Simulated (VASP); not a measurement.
# NaCl (I4/mmm) in VASP: single point with LDA

Aim: the single point of NaCl with LDA.

All numbers are computed with VASP 6.6.1; they aren't measurements. Logs are shortened: lines on timing, memory, paths and dates and some standing lists are left out, and cuts for length are marked.

**1. The cell of the first run**

Symmetry: I4/mmm, No. 139, tetragonal system. Conventional cell: a = 3.853 Å, b = 3.853 Å, c = 5.470 Å, α = 90.00°, β = 90.00°, γ = 90.00°. Within 3.6 Å of Na (site symmetry 4/mmm) lie 6 Cl at 2.72 to 2.73 Å. Cl (site symmetry 4/mmm) has 6 Na at 2.72 to 2.73 Å within 3.6 Å.

**2. Single point, LDA**

INCAR reads:

```
SYSTEM = NaCl
PREC     = Accurate       ! precision mode
ENCUT    = 500            ! plane-wave cutoff, eV
EDIFF    = 1E-6           ! SCF threshold, eV
ISMEAR   = 0              ! smearing method
SIGMA    = 0.02           ! smearing width, eV
LREAL    = .False.        ! projectors in reciprocal space
LASPH    = .True.         ! aspherical terms in the spheres
NELM     = 120            ! most SCF steps
ALGO     = Normal         ! electronic algorithm
ISIF     = 2              ! what is computed and relaxed
LWAVE    = .False.        ! write WAVECAR
LCHARG   = .False.        ! write CHGCAR
NBANDS   = 22             ! bands
GGA_COMPAT= .False.
```

KPOINTS reads:

```
regular mesh
0
Gamma
  6 6 4
  0 0 0
```

POSCAR reads:

```
NaCl
1.0
    3.8530931037      0.0000000000      0.0000000000
    0.0000000000      3.8530931037      0.0000000000
    0.0000000000      0.0000000000      5.4696810762
Na Cl
2 2
Direct
    0.0000000000      0.0000000000      0.0000000000
    0.5000000000      0.5000000000      0.5000000000
    0.5000000000      0.5000000000      0.0000000000
    0.0000000000      0.0000000000      0.5000000000
```

Potentials or basis: VASP PAW LDA potentials, release 64 (Na_pv, Cl).

Run with:

```console
> cat potpaw_LDA.64/Na_pv/POTCAR potpaw_LDA.64/Cl/POTCAR > POTCAR
> mpirun -np 1 vasp_std > vasp.out
```

OUTCAR:

```text
SYSTEM = NaCl
   PREC = Accurate
   ENCUT = 500
   EDIFF = 1E-6
   ISMEAR = 0
   LREAL = .False.
   LASPH = .True.
   NELM = 120
   ISIF = 2

 ion  position               nearest neighbor table
   1  0.000  0.000  0.000-   3 2.72   3 2.72   3 2.72   3 2.72
   2  0.500  0.500  0.500-   4 2.72   4 2.72   4 2.72   4 2.72
   3  0.500  0.500  0.000-   1 2.72   1 2.72   1 2.72   1 2.72
   4  0.000  0.000  0.500-   2 2.72   2 2.72   2 2.72   2 2.72

  LATTYP: Found a simple tetragonal cell.
 ALAT       =     3.8530931037
 C/A-ratio  =     1.4195559072

  Lattice vectors:

 A1 = (   3.8530931037,   0.0000000000,   0.0000000000)
 A2 = (   0.0000000000,   3.8530931037,   0.0000000000)
 A3 = (   0.0000000000,   0.0000000000,   5.4696810762)

Analysis of symmetry for initial positions (statically):
=====================================================================
 Subroutine PRICEL returns following result:

  LATTYP: Found a body centered tetragonal cell.
 ALAT       =     3.8530931037
 C/A-ratio  =     1.4195559072

  Lattice vectors:

 A1 = (   1.9265465519,  -1.9265465518,  -2.7348405381)
 A2 = (  -1.9265465519,   1.9265465518,  -2.7348405381)
 A3 = (   1.9265465519,   1.9265465519,   2.7348405381)

   2 primitive cells build up your supercell.

 Routine SETGRP: Setting up the symmetry group for a
 simple tetragonal supercell.

 Subroutine GETGRP returns: Found 16 space group operations
 (whereof 16 operations were pure point group operations)
 out of a pool of 16 trial point group operations.

The static configuration has the point symmetry D_4h.

Analysis of symmetry for dynamics (positions and initial velocities):
=====================================================================
 Subroutine PRICEL returns following result:

  LATTYP: Found a body centered tetragonal cell.
 ALAT       =     3.8530931037
 C/A-ratio  =     1.4195559072

  Lattice vectors:

 A1 = (   1.9265465519,  -1.9265465518,  -2.7348405381)
 A2 = (  -1.9265465519,   1.9265465518,  -2.7348405381)
 A3 = (   1.9265465519,   1.9265465519,   2.7348405381)

   2 primitive cells build up your supercell.

 Routine SETGRP: Setting up the symmetry group for a
 simple tetragonal supercell.

 Subroutine GETGRP returns: Found 16 space group operations
 (whereof 16 operations were pure point group operations)
 out of a pool of 16 trial point group operations.

The dynamic configuration has the point symmetry D_4h.

 Subroutine INISYM returns: Found 16 space group operations
 (whereof 16 operations are pure point group operations),
 and found     2 'primitive' translations

----------------------------------------------------------------------------------------

                                     Primitive cell

  volume of cell :      40.6023

  direct lattice vectors                    reciprocal lattice vectors
     1.926546552 -1.926546552 -2.734840538     0.259531751  0.000000000 -0.182826016
    -1.926546552  1.926546552 -2.734840538    -0.000000000  0.259531751 -0.182826016
     1.926546552  1.926546552  2.734840538     0.259531751  0.259531751  0.000000000

  length of vectors
     3.860377702  3.860377702  3.860377702     0.317461938  0.317461938  0.367033322

  position of ions in fractional coordinates (direct lattice)
     0.000000000  0.000000000  0.000000000
     0.500000000  0.500000000  0.000000000

  ion indices of the primitive-cell ions
   primitive index   ion index
                 1           1
                 2           4

----------------------------------------------------------------------------------------

 KPOINTS: regular mesh

Automatic generation of k-mesh.
 Grid dimensions read from file:
 generate k-points for:    6    6    4

 Generating k-lattice:

  Cartesian coordinates                     Fractional coordinates (reciprocal lattice)
     0.043255292  0.000000000  0.000000000     0.166666667  0.000000000  0.000000000
     0.000000000  0.043255292  0.000000000     0.000000000  0.166666667  0.000000000
     0.000000000  0.000000000  0.045706504     0.000000000  0.000000000  0.250000000

  Length of vectors
     0.043255292  0.043255292  0.045706504

  Shift w.r.t. Gamma in fractional coordinates (k-lattice)
     0.000000000  0.000000000  0.000000000

 Subroutine IBZKPT returns following result:
 ===========================================

 Found     30 irreducible k-points:

 Following reciprocal coordinates:
            Coordinates               Weight
  0.000000  0.000000  0.000000      1.000000
  0.166667  0.000000  0.000000      4.000000
  0.333333  0.000000  0.000000      4.000000
  0.500000  0.000000  0.000000      2.000000
  0.166667  0.166667  0.000000      4.000000
  0.333333  0.166667  0.000000      8.000000
[... 16 lines left out ...]
  0.333333  0.000000  0.500000      4.000000
  0.500000  0.000000  0.500000      2.000000
 [... further k-points ...]
   k-points           NKPTS =     30   k-points in BZ     NKDIM =     30   number of bands    NBANDS=     22
   number of dos      NEDOS =    301   number of ions     NIONS =      4
   total plane-waves  NPLWV =  31360
   dimension x,y,z NGX =    28 NGY =   28 NGZ =   40
   dimension x,y,z NGXF=    56 NGYF=   56 NGZF=   80
   ions per type =               2   2
   NGX,Y,Z   is equivalent  to a cutoff of  12.08, 12.08, 12.16 a.u.
   NGXF,Y,Z  is equivalent  to a cutoff of  24.16, 24.16, 24.32 a.u.
 SYSTEM =  NaCl
   PREC   = accura    normal or accurate (medium, high low for compatibility)
   ISTART =      0    job   : 0-new  1-cont  2-samecut
   ICHARG =      2    charge: 1-file 2-atom 10-const
   ISPIN  =      1    spin polarized calculation?
   LNONCOLLINEAR =      F non collinear calculations
   LSORBIT =      F    spin-orbit coupling
   LASPH  =      T    aspherical Exc in radial PAW
   ENCUT  =  500.0 eV  36.75 Ry    6.06 a.u.   7.03  7.03  9.97*2*pi/ulx,y,z
   NELM   =    120;   NELMIN=  2; NELMDL= -5     # of ELM steps
   EDIFF  = 0.1E-05   stopping-criterion for ELM
   LREAL  =      F    real-space projection
   EDIFFG = 0.1E-04   stopping-criterion for IOM
   NSW    =      0    number of steps for IOM
   IBRION =     -1    ionic relax: 0-MD 1-quasi-New 2-CG
   NFREE  =      0    steps in history (QN), initial steepest desc. (CG)
   ISIF   =      2    stress and relaxation
   ISYM   =      2    0-nonsym 1-usesym 2-fastsym
   POTIM  = 0.5000    time-step for ionic-motion
   TEBEG  =    0.0;   TEEND  =   0.0 temperature during run
   PSTRESS=    0.0 pullay stress
   NELECT =      28.0000    total number of electrons
   NUPDOWN=      -1.0000    fix difference up-down
   EMIN   =  10.00;   EMAX   =-10.00  energy-range for DOS
   EFERMI =   0.00;   METHOD = LEGACY
   ISMEAR =     0;   SIGMA  =   0.02  broadening in eV -4-tet -1-fermi 0-gaus
   EFERMI_NEDOS =   21; number of points for ismear=-14 and -15
   IALGO  =     38    algorithm
   IMIX   =      4    mixing-type and parameters
     AMIX     =   0.40;   BMIX     =  1.00
     AMIX_MAG =   1.60;   BMIX_MAG =  1.00
  volume/ion in A,a.u.               =      20.30       137.00
  Fermi-wavevector in a.u.,A,eV,Ry     =   1.147979  2.169365 17.930508  1.317855
  Thomas-Fermi vector in A             =   2.284656
   LORBIT       =      0    0 simple, 1 ext, 2 COOP (PROOUT), +10 PAW based schemes
   GGA     = CA    functional components
   LHFCALC =     F    Hartree Fock is set to
   AEXX    =    0.0000 exact exchange contribution
   IVDW    =     0    specifies the selected vdW correction
   LEPSILON=     F    determine dielectric tensor
   LRPA    =     F    only Hartree local field effects (RPA)
 non-spin polarized calculation
 Gauss-broadening in eV      SIGMA  =   0.02
  energy-cutoff  :      500.00
  volume of cell :       81.20
 maximum number of plane-waves:      2096
   NGX = 15   NGY = 15   NGZ = 19

 number of electron      28.0000042 magnetization

 Free energy of the ion-electron system (eV)
  ---------------------------------------------------
  ext. energy  EPLUGINS =         0.00000000
  ---------------------------------------------------
  free energy    TOTEN  =       -14.77767916 eV

  energy without entropy =      -14.77767916  energy(sigma->0) =      -14.77767916

 E-fermi :  -0.1324     XC(G=0):  -9.1585

 val. band max:       -0.3250255453   @ k =   0.0000   0.0000   0.0000
 cond. band min:       4.7740338306   @ k =   0.0000   0.0000   0.0000
 fundamental gap:      5.0990593758
 Fermi energy:        -0.1324272351

 k-point     1 :       0.0000    0.0000    0.0000
  band No.  band energies     occupation
      1     -20.9814      2.00000
      2     -20.9615      2.00000
      3     -20.9615      2.00000
      4     -20.9484      2.00000
      5     -20.9484      2.00000
      6     -20.9484      2.00000
[... 14 lines left out ...]
     21      11.3088      0.00000
     22      12.9568      0.00000

 k-point     2 :       0.1667    0.0000    0.0000
  band No.  band energies     occupation
      1     -20.9787      2.00000
      2     -20.9676      2.00000
      3     -20.9598      2.00000
      4     -20.9565      2.00000
      5     -20.9502      2.00000
      6     -20.9485      2.00000
[... 14 lines left out ...]
     21      10.8929      0.00000
     22      12.4259      0.00000

 k-point     3 :       0.3333    0.0000    0.0000
  band No.  band energies     occupation
      1     -20.9792      2.00000
      2     -20.9731      2.00000
      3     -20.9718      2.00000
      4     -20.9558      2.00000
      5     -20.9553      2.00000
      6     -20.9492      2.00000
[... 14 lines left out ...]
     21      11.6436      0.00000
     22      11.7211      0.00000
[... 476 lines left out ...]
 k-point    23 :       0.3333    0.0000    0.5000
  band No.  band energies     occupation
      1     -20.9910      2.00000
      2     -20.9910      2.00000
      3     -20.9525      2.00000
      4     -20.9525      2.00000
      5     -20.9525      2.00000
      6     -20.9525      2.00000
[... 14 lines left out ...]
     21      10.8972      0.00000
     22      10.8972      0.00000

 k-point    24 :       0.5000    0.0000    0.5000
  band No.  band energies     occupation
      1     -20.9980      2.00000
      2     -20.9980      2.00000
      3     -20.9519      2.00000
      4     -20.9519      2.00000
      5     -20.9517      2.00000
      6     -20.9517      2.00000
[... 14 lines left out ...]
     21      10.7638      0.00000
     22      10.7638      0.00000

 [... further k-points ...]

------------------------ aborting loop because EDIFF is reached ----------------------------------------

  FORCE on cell =-STRESS in cart. coord.  units (eV):
  Direction    XX          YY          ZZ          XY          YZ          ZX
  --------------------------------------------------------------------------------------
  -------------------------------------------------------------------------------------
  Total        0.0988332      0.0988332     -0.0132243      0.0000000      0.0000000      0.0000000
  in kB        1.9499899      1.9499899     -0.2609169      0.0000000      0.0000000      0.0000000
  external PRESSURE =       1.2130210 kB  Pullay stress =       0.0000000 kB

 VOLUME and BASIS-vectors are now :
 -----------------------------------------------------------------------------
  energy-cutoff  :      500.00
  volume of cell :       81.20
      direct lattice vectors                 reciprocal lattice vectors
     3.853093104  0.000000000  0.000000000     0.259531751  0.000000000  0.000000000
     0.000000000  3.853093104  0.000000000     0.000000000  0.259531751  0.000000000
     0.000000000  0.000000000  5.469681076     0.000000000  0.000000000  0.182826016

 POSITION                                       TOTAL-FORCE (eV/Angst)
 -----------------------------------------------------------------------------------
      0.00000      0.00000      0.00000         0.000000      0.000000     -0.000000
      1.92655      1.92655      2.73484        -0.000000     -0.000000      0.000000
      1.92655      1.92655      0.00000        -0.000000     -0.000000     -0.000000
      0.00000      0.00000      2.73484         0.000000      0.000000     -0.000000
 -----------------------------------------------------------------------------------
    total drift:                                0.000000      0.000000      0.000000

  FREE ENERGIE OF THE ION-ELECTRON SYSTEM (eV)
  ---------------------------------------------------
  free  energy   TOTEN  =       -14.7776791636 eV

  energy  without entropy=      -14.7776791636  energy(sigma->0) =      -14.77767916
```

Run time: 30 s. Hardware: 1 thread of Intel Xeon (Emerald Rapids), shared host; peak memory 0.17 GiB.

Results:

```yaml
Free_energy: -14.7777 eV
Pressure: 0.1 GPa
Band_gap_on_the_k_mesh: 5.10 eV
```

Stress tensor (GPa, compression positive):
```
 0.19  0.00  0.00
 0.00  0.19  0.00
 0.00  0.00 -0.03
```
